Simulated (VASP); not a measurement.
Set up this calculation in VASP 6.6.1, as the native input.

```yaml
Task: relaxation of cell and atoms
Functional: LDA
Potentials_or_basis: VASP PAW LDA potentials, release 64 (Ta_pv)
Cutoff: 500 eV
k_mesh: 18 × 18 × 18
Occupations: gaussian, width 0.1 eV
Spin: no spin polarisation
Dipole_correction: no
Further_INCAR_settings: ALGO = Normal; EDIFF = 1e-07; IBRION = 2; EDIFFG = -0.002; NSW = 100; ISIF = 3
```

The structure of Ta lies in POSCAR:

```
Ta
1.0
   -1.6232058259      1.6232058259      1.6232058259
    1.6232058259     -1.6232058259      1.6232058259
    1.6232058259      1.6232058259     -1.6232058259
Ta
1
Direct
    0.0000000000      0.0000000000      0.0000000000
```

The input as run:

INCAR

```
  PREC = Accurate
  ENCUT = 500
  EDIFF = 1E-7
  ISMEAR = 0
  SIGMA = 0.1
  LREAL = False
  LASPH = True
  NELM = 120
  ALGO = Normal
  ISIF = 3
  LWAVE = False
  LCHARG = False
  IBRION = 2
  NSW = 100
  EDIFFG = -0.002
  GGA_COMPAT = False
  NELMIN = 4
```

KPOINTS

```
Automatic mesh
0
Gamma
  18 18 18
```

Potentials or basis: VASP PAW LDA potentials, release 64 (Ta_pv).

Command:

```sh
$ cat potpaw_LDA.64/Ta_pv/POTCAR > POTCAR
$ mpirun -np 1 vasp_std > vasp.out
```

Results of the run:

```json
{
 "Relaxed volume": "17.27 Å³/atom",
 "Relaxed cell": "a = 2.821 Å, b = 2.821 Å, c = 2.821 Å, α = 109.47°, β = 109.47°, γ = 109.47°",
 "Space group after relaxing (to 0.1 Å)": "Im-3m (No. 229)",
 "Energy gained by relaxing": "1.2 meV/atom",
 "Ionic steps": "13",
 "Pressure after relaxing": "0.0 GPa",
 "Band gap on the k mesh": "zero (an odd number of electrons rules out a gap without spin polarisation)"
}
```

Caveat: spin-orbit coupling is left out, which moves the levels of the heavy elements.

Wall time 100 s on 1 thread of Intel Xeon 8481C (shared host), peak memory 0.16 GiB.
